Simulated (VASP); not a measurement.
# AsO (F-43m) in VASP: further runs, part 2 of 2

VASP 6.6.1. The steps go on from the part before.

**3. Single point, PBE**

This run uses another cell than the first one, of 16.53 Å³/atom.

File INCAR:

```
SYSTEM = AsO
  ALGO = Normal
  EDIFF = 1E-7
  ENCUT = 520
  GGA = PE
  ISIF = 2
  ISMEAR = 0
  LASPH = .TRUE.
  LCHARG = .TRUE.
  LELF = .TRUE.
  LREAL = .FALSE.
  LVHAR = .TRUE.
  LWAVE = .FALSE.
  NBANDS = 12
  NELM = 100
  PREC = Accurate
  SIGMA = 0.1
```

File KPOINTS:

```
k-points
0
G
  18 18 18
  0 0 0
```

File POSCAR:

```
AsO
1.0
    0.0000000000      2.5472289221      2.5472289221
    2.5472289221      0.0000000000      2.5472289221
    2.5472289221      2.5472289221      0.0000000000
As O
1 1
Direct
    0.0000000000      0.0000000000      0.0000000000
    0.2500000000      0.2500000000      0.2500000000
```

Potentials or basis: VASP PAW PBE potentials, release 64 (As, O).

On the command line:

```sh
$ cat potpaw_PBE.64/As/POTCAR potpaw_PBE.64/O/POTCAR > POTCAR
$ mpirun -np 1 vasp_std > vasp.out
```

OUTCAR:

```text
SYSTEM = AsO
   EDIFF = 1E-7
   ENCUT = 520
   GGA = PE
   ISIF = 2
   ISMEAR = 0
   LASPH = .TRUE.
   LREAL = .FALSE.
   NELM = 100
   PREC = Accurate

 ion  position               nearest neighbor table
   1  0.000  0.000  0.000-   2 2.21   2 2.21   2 2.21   2 2.21
   2  0.250  0.250  0.250-   1 2.21   1 2.21   1 2.21   1 2.21

  LATTYP: Found a face centered cubic cell.
 ALAT       =     5.0944578442

  Lattice vectors:

 A1 = (   0.0000000000,   2.5472289221,   2.5472289221)
 A2 = (   2.5472289221,   0.0000000000,   2.5472289221)
 A3 = (   2.5472289221,   2.5472289221,   0.0000000000)

Analysis of symmetry for initial positions (statically):
=====================================================================
 Subroutine PRICEL returns:
 Original cell was already a primitive cell.

 Routine SETGRP: Setting up the symmetry group for a
 face centered cubic supercell.

 Subroutine GETGRP returns: Found 24 space group operations
 (whereof 24 operations were pure point group operations)
 out of a pool of 48 trial point group operations.

The static configuration has the point symmetry T_d .

Analysis of symmetry for dynamics (positions and initial velocities):
=====================================================================
 Subroutine PRICEL returns:
 Original cell was already a primitive cell.

 Routine SETGRP: Setting up the symmetry group for a
 face centered cubic supercell.

 Subroutine GETGRP returns: Found 24 space group operations
 (whereof 24 operations were pure point group operations)
 out of a pool of 48 trial point group operations.

The dynamic configuration has the point symmetry T_d .

 Subroutine INISYM returns: Found 24 space group operations
 (whereof 24 operations are pure point group operations),
 and found     1 'primitive' translations

----------------------------------------------------------------------------------------

                                     Primitive cell

  volume of cell :      33.0548

  direct lattice vectors                    reciprocal lattice vectors
     0.000000000  2.547228922  2.547228922    -0.196291741  0.196291741  0.196291741
     2.547228922  0.000000000  2.547228922     0.196291741 -0.196291741  0.196291741
     2.547228922  2.547228922  0.000000000     0.196291741  0.196291741 -0.196291741

  length of vectors
     3.602325688  3.602325688  3.602325688     0.339987269  0.339987269  0.339987269

  position of ions in fractional coordinates (direct lattice)
     0.000000000  0.000000000  0.000000000
     0.250000000  0.250000000  0.250000000

  ion indices of the primitive-cell ions
   primitive index   ion index
                 1           1
                 2           2

----------------------------------------------------------------------------------------

 KPOINTS: k-points

Automatic generation of k-mesh.
 Grid dimensions read from file:
 generate k-points for:   18   18   18

 Generating k-lattice:

  Cartesian coordinates                     Fractional coordinates (reciprocal lattice)
    -0.010905097  0.010905097  0.010905097     0.055555556  0.000000000  0.000000000
     0.010905097 -0.010905097  0.010905097     0.000000000  0.055555556  0.000000000
[... 39 lines left out ...]
 [... further k-points ...]
   k-points           NKPTS =    195   k-points in BZ     NKDIM =    195   number of bands    NBANDS=     12
   number of dos      NEDOS =    301   number of ions     NIONS =      2
   total plane-waves  NPLWV =  21952
   dimension x,y,z NGX =    28 NGY =   28 NGZ =   28
   dimension x,y,z NGXF=    56 NGYF=   56 NGZF=   56
   ions per type =               1   1
   NGX,Y,Z   is equivalent  to a cutoff of  12.92, 12.92, 12.92 a.u.
   NGXF,Y,Z  is equivalent  to a cutoff of  25.84, 25.84, 25.84 a.u.
 SYSTEM =  AsO
   PREC   = accura    normal or accurate (medium, high low for compatibility)
   ISTART =      0    job   : 0-new  1-cont  2-samecut
   ICHARG =      2    charge: 1-file 2-atom 10-const
   ISPIN  =      1    spin polarized calculation?
   LNONCOLLINEAR =      F non collinear calculations
   LSORBIT =      F    spin-orbit coupling
   LASPH  =      T    aspherical Exc in radial PAW
   ENCUT  =  520.0 eV  38.22 Ry    6.18 a.u.   6.70  6.70  6.70*2*pi/ulx,y,z
   NELM   =    100;   NELMIN=  2; NELMDL= -5     # of ELM steps
   EDIFF  = 0.1E-06   stopping-criterion for ELM
   LREAL  =      F    real-space projection
   EDIFFG = 0.1E-05   stopping-criterion for IOM
   NSW    =      0    number of steps for IOM
   IBRION =     -1    ionic relax: 0-MD 1-quasi-New 2-CG
   NFREE  =      0    steps in history (QN), initial steepest desc. (CG)
   ISIF   =      2    stress and relaxation
   ISYM   =      2    0-nonsym 1-usesym 2-fastsym
   POTIM  = 0.5000    time-step for ionic-motion
   TEBEG  =    0.0;   TEEND  =   0.0 temperature during run
   PSTRESS=    0.0 pullay stress
   NELECT =      11.0000    total number of electrons
   NUPDOWN=      -1.0000    fix difference up-down
   EMIN   =  10.00;   EMAX   =-10.00  energy-range for DOS
   EFERMI =   0.00;   METHOD = LEGACY
   ISMEAR =     0;   SIGMA  =   0.10  broadening in eV -4-tet -1-fermi 0-gaus
   EFERMI_NEDOS =   21; number of points for ismear=-14 and -15
   IALGO  =     38    algorithm
   IMIX   =      4    mixing-type and parameters
     AMIX     =   0.40;   BMIX     =  1.00
     AMIX_MAG =   1.60;   BMIX_MAG =  1.00
  volume/ion in A,a.u.               =      16.53       111.53
  Fermi-wavevector in a.u.,A,eV,Ry     =   1.134474  2.143844 17.511113  1.287030
  Thomas-Fermi vector in A             =   2.271178
   LORBIT       =      0    0 simple, 1 ext, 2 COOP (PROOUT), +10 PAW based schemes
   GGA     = PE    functional components
   LHFCALC =     F    Hartree Fock is set to
   AEXX    =    0.0000 exact exchange contribution
   IVDW    =     0    specifies the selected vdW correction
   LEPSILON=     F    determine dielectric tensor
   LRPA    =     F    only Hartree local field effects (RPA)
 non-spin polarized calculation
 Gauss-broadening in eV      SIGMA  =   0.10
  energy-cutoff  :      520.00
  volume of cell :       33.05
 maximum number of plane-waves:       911
   NGX = 13   NGY = 13   NGZ = 13

 number of electron      10.9999995 magnetization

 Free energy of the ion-electron system (eV)
  ---------------------------------------------------
  ext. energy  EPLUGINS =         0.00000000
  ---------------------------------------------------
  free energy    TOTEN  =        -9.61341992 eV

  energy without entropy =       -9.60816895  energy(sigma->0) =       -9.61079444

 E-fermi :   4.8215     XC(G=0):  -9.7750

 val. band max:        4.8025760847   @ k =  -0.2222   0.3889   0.1667
 cond. band min:       4.8405339419   @ k =  -0.3889   0.2778   0.0000
 fundamental gap:      0.0379578572
 Fermi energy:         4.8215021656

 k-point     1 :       0.0000    0.0000    0.0000
  band No.  band energies     occupation
      1     -15.8036      2.00000
      2      -4.9106      2.00000
      3      -0.1985      2.00000
      4      -0.1985      2.00000
      5      -0.1985      2.00000
      6       5.9549      0.00000
      7       5.9549      0.00000
      8       5.9549      0.00000
      9      11.5364      0.00000
     10      16.8656      0.00000
     11      16.8656      0.00000
     12      16.8656      0.00000
[... 331 lines left out ...]
 k-point    24 :      -0.2222    0.0556    0.0000
  band No.  band energies     occupation
      1     -15.4718      2.00000
      2      -5.9466      2.00000
      3      -0.7475      2.00000
      4      -0.4409      2.00000
      5       0.2342      2.00000
      6       5.1834      0.00000
      7       6.3123      0.00000
      8       6.4161      0.00000
      9      13.4069      0.00000
     10      14.6395      0.00000
     11      15.0243      0.00000
     12      16.6353      0.00000

 [... further k-points ...]

------------------------ aborting loop because EDIFF is reached ----------------------------------------

  FORCE on cell =-STRESS in cart. coord.  units (eV):
  Direction    XX          YY          ZZ          XY          YZ          ZX
  --------------------------------------------------------------------------------------
  -------------------------------------------------------------------------------------
  Total       -0.0124747     -0.0124747     -0.0124747     -0.0000000      0.0000000      0.0000000
  in kB       -0.6046551     -0.6046551     -0.6046551     -0.0000000      0.0000000      0.0000000
  external PRESSURE =      -0.6046551 kB  Pullay stress =       0.0000000 kB

 VOLUME and BASIS-vectors are now :
 -----------------------------------------------------------------------------
  energy-cutoff  :      520.00
  volume of cell :       33.05
      direct lattice vectors                 reciprocal lattice vectors
     0.000000000  2.547228922  2.547228922    -0.196291741  0.196291741  0.196291741
     2.547228922  0.000000000  2.547228922     0.196291741 -0.196291741  0.196291741
     2.547228922  2.547228922  0.000000000     0.196291741  0.196291741 -0.196291741

 POSITION                                       TOTAL-FORCE (eV/Angst)
 -----------------------------------------------------------------------------------
      0.00000      0.00000      0.00000         0.000000      0.000000      0.000000
      1.27361      1.27361      1.27361        -0.000000     -0.000000     -0.000000
 -----------------------------------------------------------------------------------
    total drift:                               -0.000000     -0.000000     -0.000000

  FREE ENERGIE OF THE ION-ELECTRON SYSTEM (eV)
  ---------------------------------------------------
  free  energy   TOTEN  =        -9.6134199219 eV

  energy  without entropy=       -9.6081689541  energy(sigma->0) =       -9.61079444
```

stdout:

```text
POSCAR found type information on POSCAR AsO
 POSCAR found :  2 types and       2 ions
 scaLAPACK will be used
 LDA part: xc-table for (Slater+PW92), standard interpolation
 POSCAR, INCAR and KPOINTS ok, starting setup
 FFT: planning ... GRIDC
 FFT: planning ... GRID_SOFT
 FFT: planning ... GRID
 WAVECAR not read
 entering main loop
```

It took 100 s on 1 thread of Intel Xeon 8259CL, shared host; peak memory 0.22 GiB.

What came out:

- Free energy: -9.6134 eV
- Pressure: -0.1 GPa
- Band gap on the k mesh: zero (an odd number of electrons rules out a gap without spin polarisation)

Caveat: an odd number of electrons without spin polarisation forces a metal; a magnetic or distorted state may lie lower.

**4. Relaxation of cell and atoms, PBE**

This run uses another cell than the first one, of 16.46 Å³/atom.

File INCAR:

```
SYSTEM = AsO
  ALGO = Normal
  EDIFF = 1E-6
  EDIFFG = -0.01
  ENCUT = 600
  GGA = PE
  IBRION = 2
  ISIF = 3
  ISMEAR = 0
  LASPH = .TRUE.
  LCHARG = .FALSE.
  LREAL = .FALSE.
  LWAVE = .FALSE.
  NELM = 60
  NSW = 100
  PREC = Accurate
  SIGMA = 0.1
```

KPOINTS is that of step 3.

File POSCAR:

```
AsO
1.0
    0.0000000000      2.5438527479      2.5438527479
    2.5438527479      0.0000000000      2.5438527479
    2.5438527479      2.5438527479      0.0000000000
As O
1 1
Direct
    0.0000000000      0.0000000000      0.0000000000
    0.2500000000      0.2500000000      0.2500000000
```

On the command line:

```sh
$ cat potpaw_PBE.64/As/POTCAR potpaw_PBE.64/O/POTCAR > POTCAR
$ mpirun -np 1 vasp_std > vasp.out
```

Run time: 2.2 min. Hardware: 1 thread of Intel Xeon 8259CL, shared host; peak memory 0.24 GiB.

Results (log left out):

| Property | Result |
| --- | --- |
| Free energy | -9.6151 eV |
| Relaxed volume | 16.52 Å³/atom |
| Relaxed cell | a = 3.602 Å, b = 3.602 Å, c = 3.602 Å, α = 60.00°, β = 60.00°, γ = 60.00° |
| Space group after relaxing (to 0.1 Å) | F-43m (No. 216) |
| Energy gained by relaxing | 0.0 meV/atom |
| Ionic steps | 2 |
| Pressure after relaxing | -0.1 GPa |
| Band gap on the k mesh | zero (an odd number of electrons rules out a gap without spin polarisation) |

Final structure:
```
As O
1.0
     0.00000    2.54665    2.54665
     2.54665    0.00000    2.54665
     2.54665    2.54665    0.00000
As O
1 1
Direct
  0.00000 0.00000 0.00000
  0.25000 0.25000 0.25000
```

Levels at points of the mesh, in eV from the Fermi level:
```tsv
k point	band 2	band 3	band 4	band 5	band 6	band 7	band 8	band 9
(0.00, 0.00, 0.00)	-9.73	-5.02	-5.02	-5.02	1.13	1.13	1.13	6.72
(0.50, 0.00, 0.00)	-11.77	-5.60	-5.60	-5.01	0.85	1.77	1.77	8.27
(0.50, 0.50, 0.00)	-11.97	-6.53	-6.53	-2.61	-2.39	3.13	3.13	5.51
```

Caveat: an odd number of electrons without spin polarisation forces a metal; a magnetic or distorted state may lie lower.

**5. The runs side by side**

```csv
task,cell,k mesh,cutoff (eV),gap on the mesh (eV),pressure (GPa),relaxed volume (Å³/atom)
relaxation of cell and atoms,"relaxed from a = 3.534 Å, angles 60.0°, 2 atoms",6 × 6 × 6,600,none,0.0,16.50
single point,"a = 3.602 Å, angles 60.0°, 2 atoms",18 × 18 × 18,520,none,-0.1,-
relaxation of cell and atoms,"relaxed from a = 3.598 Å, angles 60.0°, 2 atoms",18 × 18 × 18,600,none,-0.1,16.52
```

Alike in all rows: level PBE; potentials or basis VASP PAW PBE potentials, release 64 (As, O); no spin polarisation; smearing gaussian 0.1 eV.

Caveats: some runs use coarse meshes; an odd number of electrons without spin polarisation forces a metal; a magnetic or distorted state may lie lower.

Absolute energies hang on the potentials; compare differences alone.
